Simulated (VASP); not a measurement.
Write the native input for VASP 6.6.1 that does the following.

```yaml
Task: relaxation of cell and atoms
Functional: r2SCAN
Potentials_or_basis: VASP PAW PBE potentials, release 64 (Si)
Cutoff: 550 eV
k_mesh: 10 × 10 × 10
Occupations: gaussian, width 0.02 eV
Spin: no spin polarisation
Dipole_correction: no
Further_INCAR_settings: ALGO = Normal; EDIFF = 1e-07; IBRION = 2; EDIFFG = -0.002; NSW = 100; ISIF = 3
```

The system is Si.

```xyz
2
Lattice="0.0000 2.7155 2.7155 2.7155 0.0000 2.7155 2.7155 2.7155 0.0000" Properties=species:S:1:pos:R:3 pbc="T T T"
Si    0.0000    0.0000    0.0000
Si    1.3577    1.3577    1.3577
```

These files were run (other wordings do the same):

POSCAR

```
Si
1.0
    0.0000000000      2.7154705000      2.7154705000
    2.7154705000      0.0000000000      2.7154705000
    2.7154705000      2.7154705000      0.0000000000
Si
2
Direct
    0.0000000000      0.0000000000      0.0000000000
    0.2500000000      0.2500000000      0.2500000000
```

INCAR.step1

```
PREC = Accurate
ENCUT = 550
ISMEAR = 0
SIGMA = 0.02
LREAL = False
LASPH = True
NELM = 120
GGA = PE
ALGO = Normal
EDIFF = 1E-5
LWAVE = True
LCHARG = False
GGA_COMPAT = False
IBRION = 2
ISIF = 3
EDIFFG = -0.005
NELMIN = 4
NSW = 100
```

INCAR.step2

```
PREC = Accurate
ENCUT = 550
EDIFF = 1E-7
ISMEAR = 0
SIGMA = 0.02
LREAL = False
LASPH = True
NELM = 120
ALGO = Normal
ISIF = 3
LWAVE = False
LCHARG = False
METAGGA = R2SCAN
LMIXTAU = True
IBRION = 2
NSW = 100
EDIFFG = -0.002
ISTART = 1
GGA_COMPAT = False
NELMIN = 4
```

KPOINTS

```
Automatic mesh
0
Gamma
  10 10 10
```

Potentials or basis: VASP PAW PBE potentials, release 64 (Si).

The run is started by

```sh
$ cat potpaw_PBE.64/Si/POTCAR > POTCAR
$ cp INCAR.step1 INCAR
$ mpirun -np 1 vasp_std > vasp.out
$ cp INCAR.step2 INCAR
$ mpirun -np 1 vasp_std > vasp.out
```

Results of the run:

The relaxed volume is 20.12 Å³/atom. The relaxed cell is a = 3.846 Å, b = 3.846 Å, c = 3.846 Å, α = 60.00°, β = 60.00°, γ = 60.00° and the space group after relaxing (to 0.1 Å) is Fd-3m (No. 227). The energy gained by relaxing is 0.1 meV/atom, the ionic steps are 3 and the pressure after relaxing is 0.0 GPa. The band gap on the k mesh is 0.79 eV (least direct gap 2.76 eV).

Caveat: the PAW data sets were made with another functional, which shifts forces and pressure a little.

Wall time 3.2 min on 1 thread of Intel Xeon 8481C, with other jobs on the host, peak memory 0.17 GiB.
